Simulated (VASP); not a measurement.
## Pd: single point with PBE

Pd:

```
CELL_PARAMETERS angstrom
0.00000 3.94697 3.94697
3.94697 0.00000 3.94697
3.94697 3.94697 0.00000
ATOMIC_POSITIONS crystal
Pd 0.00000 0.00000 0.00000
Pd 0.00000 0.00000 0.50000
Pd 0.00000 0.50000 0.00000
Pd 0.00000 0.50000 0.50000
Pd 0.50000 0.00000 0.00000
Pd 0.50000 0.00000 0.50000
Pd 0.50000 0.50000 0.00000
Pd 0.50000 0.50000 0.50000
```

```yaml
Program: VASP 6.6.1
Task: single point
Functional: PBE
Potentials_or_basis: VASP PAW PBE potentials, release 64 (Pd)
Cutoff: 500 eV
k_mesh: 6 × 6 × 6
Occupations: fermi-dirac, width 0.0816 eV
Spin: no spin polarisation
Dipole_correction: no
Further_INCAR_settings: ALGO = Normal; EDIFF = 1e-06; NBANDS = 50
```

- Pressure: -0.7 GPa
- Band gap on the k mesh: zero (bands 40 and 41 overlap by 0.49 eV)

Levels at points of the mesh, in eV from the Fermi level:
| k point | band 38 | band 39 | band 40 | band 41 | band 42 | band 43 |
| --- | --- | --- | --- | --- | --- | --- |
| (0.00, 0.00, 0.00) | 0.27 | 0.27 | 0.27 | 0.27 | 1.12 | 1.12 |
| (0.50, 0.00, 0.00) | 0.06 | 0.06 | 0.06 | 0.06 | 0.06 | 3.61 |
| (0.50, 0.50, 0.00) | -1.19 | -0.62 | -0.62 | 0.27 | 0.27 | 2.24 |

Run time: 2.2 min on 1 thread of Intel(R) Xeon(R) Processor (Emerald Rapids), on a shared host, peak memory 0.28 GiB.
